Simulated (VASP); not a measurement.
Here is a VASP 6.6.1 calculation.

The input INCAR:

```
SYSTEM = PtSe2
PREC     = Accurate       ! precision mode
ENCUT    = 400            ! plane-wave cutoff, eV
EDIFF    = 1E-6           ! SCF threshold, eV
ISMEAR   = 0              ! smearing method
SIGMA    = 0.02           ! smearing width, eV
LREAL    = .False.        ! projectors in reciprocal space
LASPH    = .True.         ! aspherical terms in the spheres
NELM     = 120            ! most SCF steps
ALGO     = Normal         ! electronic algorithm
ISIF     = 2              ! what is computed and relaxed
LWAVE    = .False.        ! write WAVECAR
LCHARG   = .False.        ! write CHGCAR
LDIPOL   = .True.       
IDIPOL   = 3            
DIPOL    = 0.5 0.5 0.500
GGA      = PE             ! functional
IVDW     = 12             ! dispersion correction
NBANDS   = 18             ! bands
GGA_COMPAT= .False.      
NELMDL   = -8
```

Contents of KPOINTS:

```
Automatic mesh
0
Gamma
  9 9 1
  0 0 0
```

File POSCAR:

```
PtSe2
1.0
    3.7062873717      0.0000000000      0.0000000000
   -1.8531436858      3.2097390176      0.0000000000
    0.0000000000      0.0000000000     32.0000000000
Pt Se
1 2
Direct
    0.0000000000      0.0000000000      0.5000000000
    0.3333333333      0.6666666667      0.5414050814
    0.6666666667      0.3333333333      0.4585949186
```

Potentials or basis: VASP PAW PBE potentials, release 64 (Pt, Se).

Command:

```bash
$ cat potpaw_PBE.64/Pt/POTCAR potpaw_PBE.64/Se/POTCAR > POTCAR
$ mpirun -np 1 vasp_std > vasp.out
```

Question: What does it give for the band gap on the k mesh?

Answer: 1.35 eV (least direct gap 1.58 eV).

Question: What does it give for the dispersion energy per atom?

Answer: -0.299 eV.

Caveat: spin-orbit coupling is left out, which moves the levels of the heavy elements.

Cost: the PBE+D3(BJ) single point behind this (3 atoms in its input) took 92 s on one MPI rank of Intel Xeon 8481C. The host was shared, so the time is rough.
